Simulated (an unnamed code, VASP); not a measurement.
## Ba in VASP and in the unnamed code

The input INCAR:

```
SYSTEM = Ba
PREC = Accurate
ENCUT = 520
EDIFF = 1E-6
ISMEAR = -1
SIGMA = 0.1
LREAL = .FALSE.
LASPH = .TRUE.
NELM = 150
ALGO = Normal
ISIF = 2
LWAVE = .FALSE.
LCHARG = .FALSE.
LNONCOLLINEAR = .TRUE.
MAGMOM = 0.354 0.354 0
LORBIT = 11
GGA = RP
IVDW = 12
NBANDS = 21
```

File KPOINTS:

```
Automatic mesh
0
G
  6 6 6
  0 0 0
```

File POSCAR:

```
Ba
1.0
   -2.5065000000      2.5065000000      2.5065000000
    2.5065000000     -2.5065000000      2.5065000000
    2.5065000000      2.5065000000     -2.5065000000
Ba
1
Direct
    0.0000000000      0.0000000000      0.0000000000
```

input.yaml

```yaml
crystal:
  lattice:
    - [-2.5065, 2.5065, 2.5065]
    - [2.5065, -2.5065, 2.5065]
    - [2.5065, 2.5065, -2.5065]
  atoms:
    - { symbol: Ba, position: [0.0, 0.0, 0.0], spin: 0.501, spin_axis: [0.707107, 0.707107, 0.0] }
kpoints:
  mp_grid: { grid: [6, 6, 6] }
scf:
  occupations: { method: fermi_dirac, width: 0.1 }
hamiltonian:
  xc: rpbe
  dispersion: d3bj
  pseudopotentials: { kind: all_electron, lapw: { basis_error: 0.002 } }
magnetization:
  noncollinear: true
output:
  forces: true
  stress: true
  eigenvalues: true
```

Alike in both runs: task single point; functional RPBE; dispersion D3(BJ); k mesh 6 × 6 × 6; occupations fermi-dirac, width 0.1 eV; non-collinear spin.

```csv
,VASP,unnamed code
version,VASP 6.6.1,unnamed code
potentials or method,"VASP PAW PBE potentials, release 64 (Ba_sv), cutoff 520 eV","all-electron LAPW, scalar-relativistic"
```

```csv
,VASP,unnamed code,unnamed code less VASP
gap on the k mesh at the Fermi level (eV),none,none,-
pressure (GPa),-5.6,-5.6,-0.06
net moment per atom (μB),0.00,0.00,0.000
```

VASP's potentials were made for PBE, not for RPBE. A gap of «none» marks a metal or a gap that the smearing closes. The unnamed code ran all-electron here, and VASP with PAW potentials.

Spin-orbit coupling is off throughout. Noted on the unnamed code's run: the k mesh is thin for a metal, which can move the energy by tens of meV per atom.

Time and hardware:

- unnamed code: 7.8 s of wall time on 1 thread of an Intel Xeon Platinum 8488C (Sapphire Rapids), started by `dft run input.yaml --threads 1 --pin off --max-ram 2560MiB --backend cpu --events-out ev --progress --plain --runs-dir out`.

Each run was timed once on a host shared with other jobs, which can slow it. A time includes anything else that the run computed. The unnamed code was a development build.
